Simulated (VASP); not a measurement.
A run of VASP 6.6.1:

INCAR

```
SYSTEM = C
PREC     = Accurate       ! precision mode
ENCUT    = 520            ! plane-wave cutoff, eV
EDIFF    = 1E-6           ! SCF threshold, eV
ISMEAR   = -1             ! smearing method
SIGMA    = 0.3723         ! smearing width, eV
LREAL    = Auto         
LASPH    = .TRUE.         ! aspherical terms in the spheres
NELM     = 120            ! most SCF steps
ALGO     = Normal         ! electronic algorithm
ISIF     = 2              ! what is computed and relaxed
LWAVE    = .FALSE.        ! write WAVECAR
LCHARG   = .FALSE.        ! write CHGCAR
GGA      = PE             ! functional
ISYM     = -1           
NBANDS   = 46             ! bands
GGA_COMPAT= .FALSE.
```

Contents of KPOINTS:

```
explicit points
1
Reciprocal
  0.25000000   0.25000000   0.25000000 1
```

File POSCAR:

```
C
1.0
    5.4696720000     -0.0080320000      0.0476870000
   -0.0080320000      5.1910130000      0.0535580000
    0.0476870000      0.0535580000      5.3543890000
C
16
Direct
   -0.0069908987      0.1474577734      0.5614591752
    0.1697293801      0.6275937415      0.2325328715
    0.4641296968      1.0305970147      0.4475967906
    0.3870884690      0.7243736296      0.3832325050
    0.2632960545      0.5624208422      0.5669534032
    0.9153375328      0.8243291186      1.1333474053
    0.1986704239      0.3202739620      0.5898543738
    0.6790698727      0.3755476170      1.0369268306
    0.3246589257      1.1206073438      0.0138797352
    1.1242847354     -0.0212992243      0.0726652430
    0.8397850684     -0.0421244197      0.6266022639
    0.3682071276      0.0941605217      0.6608526682
    0.5790514651      1.0925816747      0.1170556124
    0.7938185345      0.6266376166      0.9871902692
    0.7669123921      0.6946299569      0.7102151632
    0.4324854213      0.4077614850     -0.0260922062
```

Potentials or basis: VASP PAW PBE potentials, release 64 (C).

Command:

```sh
$ cat potpaw_PBE.64/C/POTCAR > POTCAR
$ mpirun -np 1 vasp_std > vasp.out
```

Hardware: 1 thread of Intel Xeon 8259CL (shared host).

Q: How long does it take, and how much memory?

A: Run time: 30 s on 1 thread of Intel Xeon 8259CL (shared host), peak memory 0.23 GiB. Counts: scf iterations 16, k points 1.
